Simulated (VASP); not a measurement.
Crystal: Sr2TeS.

```
S Sr Te
1.0
     4.53336    0.00000    0.00000
     0.00000    4.53336    0.00000
     0.00000    0.00000    6.41372
S Sr Te
1 2 1
Direct
  0.00000 0.00000 0.00000
  0.00000 0.00000 0.50000
  0.50000 0.50000 0.00000
  0.50000 0.50000 0.50000
```

Base run:

* Program: VASP 6.6.1
* Functional: PBE
* Potentials or basis: VASP PAW PBE potentials, release 64 (S, Sr_sv, Te)
* Cutoff: 500 eV
* k mesh: 6 × 6 × 4
* Occupations: gaussian, width 0.01 eV
* Spin: no spin polarisation

Its results: band gap on the k mesh 1.94 eV; pressure 0.4 GPa.

Q: After a change of settings the same cell gave: band gap on the k mesh 2.35 eV; pressure 0.1 GPa. Which change was it?
A. functional from PBE to PBEsol; k mesh from 6 × 6 × 4 to 4 × 4 × 2
B. functional from PBE to r2SCAN; cutoff from 500 eV to 550 eV
C. functional from PBE to LDA; potentials or basis from VASP PAW PBE potentials, release 64 (S, Sr_sv, Te) to VASP PAW LDA potentials, release 64 (S, Sr_sv, Te)
D. k mesh from 6 × 6 × 4 to 8 × 8 × 6

A: B.

Caveats: spin-orbit coupling is left out, which moves the levels of the heavy elements; the PAW data sets were made with another functional, which shifts forces and pressure a little (at least some runs).

Wall times with 4 atoms in the input: PBEsol single point, 66 s; LDA single point, 2.3 min; PBE single point (2 runs), 2.4 to 4.5 min each; r2SCAN single point, 9.3 min. They ran on one MPI rank of Intel Xeon 8259CL. Launch command: `mpirun -np 1 vasp_std > vasp.out`. Each time covers all that its run computed. The hosts were shared, so the times are rough.
